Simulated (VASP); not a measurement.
A run of VASP 6.6.1:

The input INCAR:

```
SYSTEM = InSe
  ALGO = Normal
  EDIFF = 1E-6
  ENCUT = 500
  GGA = PS
  GGA_COMPAT = .FALSE.
  ISIF = 2
  ISMEAR = 0
  LASPH = .TRUE.
  LCHARG = .FALSE.
  LREAL = .FALSE.
  LWAVE = .FALSE.
  NBANDS = 48
  NELM = 120
  PREC = Accurate
  SIGMA = 0.1
```

File KPOINTS:

```
k-points
0
G
  6 6 1
  0 0 0
```

POSCAR

```
InSe
1.0
    4.0473293200      0.0000000000      0.0000000000
   -2.0236646600      3.5050900000      0.0000000000
    0.0000000000      0.0000000000     18.0520649100
In Se
4 4
Direct
    0.0000000000      0.0000000000      0.5773936800
    0.0000000000      0.0000000000      0.4226063200
    0.3333333300      0.6666666700      0.9226095100
    0.3333333300      0.6666666700      0.0773904900
    0.6666666700      0.3333333300      0.8530000700
    0.6666666700      0.3333333300      0.1469999300
    0.3333333300      0.6666666700      0.6470157200
    0.3333333300      0.6666666700      0.3529842800
```

Potentials or basis: VASP PAW PBE potentials, release 64 (In_d, Se).

Run with:

```console
$ cat potpaw_PBE.64/In_d/POTCAR potpaw_PBE.64/Se/POTCAR > POTCAR
$ mpirun -np 1 vasp_std > vasp.out
```

Hardware: 1 thread of Oxide Virtual Turin-like Processor, with other jobs on the host.

How long does it take, and how much memory?

Run time: 2.6 min on 1 thread of Oxide Virtual Turin-like Processor (shared host), peak memory 0.32 GiB. Counts: scf iterations 14, k points 7.
